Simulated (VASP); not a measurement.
# GaWSeSN (an interface model) (r.sp) in VASP: single point with PBEsol

Aim: the single point of GaWSeSN (an interface model) (r.sp) with PBEsol.

Everything below comes from runs of VASP 6.6.1. Logs are shortened: lines on timing, memory, paths and dates and some standing lists are left out, and cuts for length are marked.

### Step 1. The cell of the first run

The cell holds layers of an interface, 5 atoms: a = 3.206 Å, b = 3.206 Å, c = 21.400 Å, α = 90.00°, β = 90.00°, γ = 120.00°.

### Step 2. Single point, PBEsol

The input, INCAR:

```
SYSTEM = GaWSeSN
PREC = Accurate
ENCUT = 520
EDIFF = 1E-6
ISMEAR = 0
SIGMA = 0.04
LREAL = .False.
LASPH = .True.
NELM = 120
ALGO = Normal
ISIF = 2
LWAVE = .False.
LCHARG = .False.
LDIPOL = .True.
IDIPOL = 3
DIPOL = 0.5 0.5 0.514
GGA = PS
NBANDS = 30
GGA_COMPAT = .False.
NELMDL = -8
```

The input, KPOINTS:

```
Automatic mesh
0
Gamma
  12 12 1
  0 0 0
```

The input, POSCAR:

```
GaWSeSN
1.0
    3.2057223132      0.0000000000      0.0000000000
   -1.6028611566      2.7762369607      0.0000000000
    0.0000000000      0.0000000000     21.4000000000
S W Se Ga N
1 1 1 1 1
Direct
    0.6666666667      0.3333333333      0.3470220527
    0.3333333333      0.6666666667      0.4189961950
    0.6666666667      0.3333333333      0.4988123995
    0.3333333333      0.6666666667      0.6531212363
    0.0000000000      0.0000000000      0.6535434436
```

Potentials or basis: VASP PAW PBE potentials, release 64 (S, W_sv, Se, Ga_d, N).

Run with:

```console
cat potpaw_PBE.64/S/POTCAR potpaw_PBE.64/W_sv/POTCAR potpaw_PBE.64/Se/POTCAR potpaw_PBE.64/Ga_d/POTCAR potpaw_PBE.64/N/POTCAR > POTCAR
mpirun -np 1 vasp_std > vasp.out
```

OUTCAR:

```text
SYSTEM = GaWSeSN
   PREC = Accurate
   ENCUT = 520
   EDIFF = 1E-6
   ISMEAR = 0
   LREAL = .False.
   LASPH = .True.
   NELM = 120
   ISIF = 2
   GGA = PS
   NELMDL = -8

 ion  position               nearest neighbor table
   1  0.667  0.333  0.347-   2 2.41   2 2.41   2 2.41
   2  0.333  0.667  0.419-   1 2.41   1 2.41   1 2.41   3 2.52   3 2.52   3 2.52
   3  0.667  0.333  0.499-   2 2.52   2 2.52   2 2.52
   4  0.333  0.667  0.653-   5 1.85   5 1.85   5 1.85
   5  0.000  0.000  0.654-   4 1.85   4 1.85   4 1.85

  LATTYP: Found a hexagonal cell.
 ALAT       =     3.2057223132
 C/A-ratio  =     6.6755626062

  Lattice vectors:

 A1 = (   3.2057223132,   0.0000000000,   0.0000000000)
 A2 = (  -1.6028611566,   2.7762369607,   0.0000000000)
 A3 = (   0.0000000000,   0.0000000000,  21.4000000000)

Analysis of symmetry for initial positions (statically):
=====================================================================
 Subroutine PRICEL returns:
 Original cell was already a primitive cell.

 Routine SETGRP: Setting up the symmetry group for a
 hexagonal supercell.

 Subroutine GETGRP returns: Found  6 space group operations
 (whereof  6 operations were pure point group operations)
 out of a pool of 24 trial point group operations.

The static configuration has the point symmetry C_3v.

Analysis of symmetry for dynamics (positions and initial velocities):
=====================================================================
 Subroutine PRICEL returns:
 Original cell was already a primitive cell.

 Routine SETGRP: Setting up the symmetry group for a
 hexagonal supercell.

 Subroutine GETGRP returns: Found  6 space group operations
 (whereof  6 operations were pure point group operations)
 out of a pool of 24 trial point group operations.

The dynamic configuration has the point symmetry C_3v.

 Subroutine INISYM returns: Found  6 space group operations
 (whereof  6 operations are pure point group operations),
 and found     1 'primitive' translations

----------------------------------------------------------------------------------------

                                     Primitive cell

  volume of cell :     190.4567

[... 92 lines left out ...]
   IBRION =     -1    ionic relax: 0-MD 1-quasi-New 2-CG
   NFREE  =      0    steps in history (QN), initial steepest desc. (CG)
   ISIF   =      2    stress and relaxation
   ISYM   =      2    0-nonsym 1-usesym 2-fastsym
   POTIM  = 0.5000    time-step for ionic-motion
   TEBEG  =    0.0;   TEEND  =   0.0 temperature during run
   PSTRESS=    0.0 pullay stress
   NELECT =      44.0000    total number of electrons
   NUPDOWN=      -1.0000    fix difference up-down
   EMIN   =  10.00;   EMAX   =-10.00  energy-range for DOS
   EFERMI =   0.00;   METHOD = LEGACY
   ISMEAR =     0;   SIGMA  =   0.04  broadening in eV -4-tet -1-fermi 0-gaus
   EFERMI_NEDOS =   21; number of points for ismear=-14 and -15
   IALGO  =     38    algorithm
   IMIX   =      4    mixing-type and parameters
     AMIX     =   0.40;   BMIX     =  1.00
     AMIX_MAG =   1.60;   BMIX_MAG =  1.00
  volume/ion in A,a.u.               =      38.09       257.05
  Fermi-wavevector in a.u.,A,eV,Ry     =   1.004524  1.898275 13.729210  1.009068
  Thomas-Fermi vector in A             =   2.137145
   LORBIT       =      0    0 simple, 1 ext, 2 COOP (PROOUT), +10 PAW based schemes
   GGA     = PS    functional components
   LHFCALC =     F    Hartree Fock is set to
   AEXX    =    0.0000 exact exchange contribution
   IVDW    =     0    specifies the selected vdW correction
   LEPSILON=     F    determine dielectric tensor
   LRPA    =     F    only Hartree local field effects (RPA)
 non-spin polarized calculation
 Gauss-broadening in eV      SIGMA  =   0.04
  energy-cutoff  :      520.00
  volume of cell :      190.46
 maximum number of plane-waves:      5196
 NGX is ok and might be reduce to    24
   NGX = 11   NGY = 11   NGZ = 79

 dipolmoment           0.000000      0.000000      0.005210 electrons x Angstroem

 number of electron      43.9999993 magnetization

 dipolmoment           0.000000      0.000000     -0.039453 electrons x Angstroem

 Free energy of the ion-electron system (eV)
  ---------------------------------------------------
  ext. energy  EPLUGINS =         0.00000000
  ---------------------------------------------------
  free energy    TOTEN  =       -36.50823009 eV

  energy without entropy =      -36.50823009  energy(sigma->0) =      -36.50823009

 E-fermi :  -0.3537     XC(G=0):  -5.3332

 val. band max:       -0.5668391537   @ k =   0.3333   0.3333   0.0000
 cond. band min:       1.2215353467   @ k =   0.1667   0.1667   0.0000
 fundamental gap:      1.7883745004
 Fermi energy:        -0.3536870658

 k-point     1 :       0.0000    0.0000    0.0000
  band No.  band energies     occupation
      1     -74.5049      2.00000
      2     -38.7800      2.00000
      3     -38.6015      2.00000
      4     -38.6015      2.00000
      5     -16.3487      2.00000
      6     -15.5429      2.00000
[... 616 lines left out ...]
     29       6.2735      0.00000
     30       6.7448      0.00000

------------------------ aborting loop because EDIFF is reached ----------------------------------------

 vacuum level on the upper side and lower side of the slab       (xc-potential included)        -0.402         0.380

  FORCE on cell =-STRESS in cart. coord.  units (eV):
  Direction    XX          YY          ZZ          XY          YZ          ZX
  --------------------------------------------------------------------------------------
  -------------------------------------------------------------------------------------
  Total       -0.7171784     -0.7171784     -0.0474129     -0.0000000      0.0000000      0.0000000
  in kB       -6.0331147     -6.0331147     -0.3988514     -0.0000000      0.0000000      0.0000000
  external PRESSURE =      -4.1550269 kB  Pullay stress =       0.0000000 kB

 VOLUME and BASIS-vectors are now :
 -----------------------------------------------------------------------------
  energy-cutoff  :      520.00
  volume of cell :      190.46
      direct lattice vectors                 reciprocal lattice vectors
     3.205722313  0.000000000  0.000000000     0.311942178  0.180099900  0.000000000
    -1.602861157  2.776236961  0.000000000     0.000000000  0.360199801  0.000000000
     0.000000000  0.000000000 21.400000000     0.000000000  0.000000000  0.046728972

 POSITION                                       TOTAL-FORCE (eV/Angst)
 -----------------------------------------------------------------------------------
      1.60286      0.92541      7.42627         0.000000     -0.000000      0.082567
     -0.00000      1.85082      8.96652         0.000000     -0.000000     -0.126735
      1.60286      0.92541     10.67459         0.000000     -0.000000      0.033631
     -0.00000      1.85082     13.97679         0.000000     -0.000000     -0.024693
      0.00000      0.00000     13.98583        -0.000000      0.000000      0.035230
 -----------------------------------------------------------------------------------
    total drift:                               -0.000006      0.000004      0.000164

  FREE ENERGIE OF THE ION-ELECTRON SYSTEM (eV)
  ---------------------------------------------------
  free  energy   TOTEN  =       -36.5082300900 eV

  energy  without entropy=      -36.5082300900  energy(sigma->0) =      -36.50823009

 vacuum level on the upper side and lower side of the slab         4.359         5.160
```

OSZICAR:

```text
N       E                     dE             d eps       ncg     rms          rms(c)
DAV:   1     0.417513474539E+03    0.41751E+03   -0.22230E+04  1342   0.148E+03
DAV:   2     0.724139846956E+01   -0.41027E+03   -0.39454E+03  1358   0.401E+02
DAV:   3    -0.381005834967E+02   -0.45342E+02   -0.44575E+02  1406   0.127E+02
DAV:   4    -0.403098692890E+02   -0.22093E+01   -0.21948E+01  1560   0.305E+01
[... 19 lines left out ...]
DAV:  24    -0.365082130291E+02   -0.71212E-05   -0.35491E-07  1000   0.315E-03    0.108E-03
DAV:  25    -0.365082251774E+02   -0.12148E-04   -0.69330E-07  1026   0.273E-03    0.724E-04
DAV:  26    -0.365082282857E+02   -0.31083E-05   -0.15880E-07   916   0.260E-03    0.566E-04
DAV:  27    -0.365082297917E+02   -0.15060E-05   -0.61501E-08   874   0.109E-03    0.364E-04
DAV:  28    -0.365082300900E+02   -0.29833E-06   -0.20354E-08   918   0.748E-04
   1 F= -.36508230E+02 E0= -.36508230E+02  d E =-.145837E-15
```

stdout:

```text
POSCAR found type information on POSCAR S W SeGaN
 POSCAR found :  5 types and       5 ions
 scaLAPACK will be used
 -----------------------------------------------------------------------------
|                                                                             |
|                                                                             |
|     You enforced a specific xc type in the INCAR file but a different       |
|     I HOPE YOU KNOW WHAT YOU ARE DOING!                                     |
|                                                                             |
 -----------------------------------------------------------------------------

 LDA part: xc-table for (Slater+PW92), standard interpolation
 POSCAR, INCAR and KPOINTS ok, starting setup
 FFT: planning ... GRIDC
 FFT: planning ... GRID_SOFT
 FFT: planning ... GRID
 WAVECAR not read
 entering main loop
```

It took 4.6 min on 1 thread of Intel Xeon 8259CL, shared host; peak memory 0.38 GiB.

What came out:

```yaml
Free_energy: -36.5082 eV
Largest_force: 0.127 eV/Å
Band_gap_on_the_k_mesh: 1.79 eV, indirect (least direct gap 1.80 eV)
```

Forces in eV/Å, atoms in the order of the input:
```
S    0.000  0.000  0.083
W    0.000  0.000 -0.127
Se   0.000  0.000  0.034
Ga   0.000  0.000 -0.025
N    0.000  0.000  0.035
```

Levels at points of the mesh, in eV from the valence-band top:
```
           k point  band 20  band 21  band 22  band 23  band 24  band 25
(0.00, 0.00, 0.00)    -0.81    -0.81    -0.20     2.05     2.98     2.98
(0.50, 0.00, 0.00)    -1.04    -0.98    -0.83     2.76     2.89     3.48
```

Caveat: the PAW data sets were made with another functional, which shifts forces and pressure a little; spin-orbit coupling is left out, which moves the levels of the heavy elements.
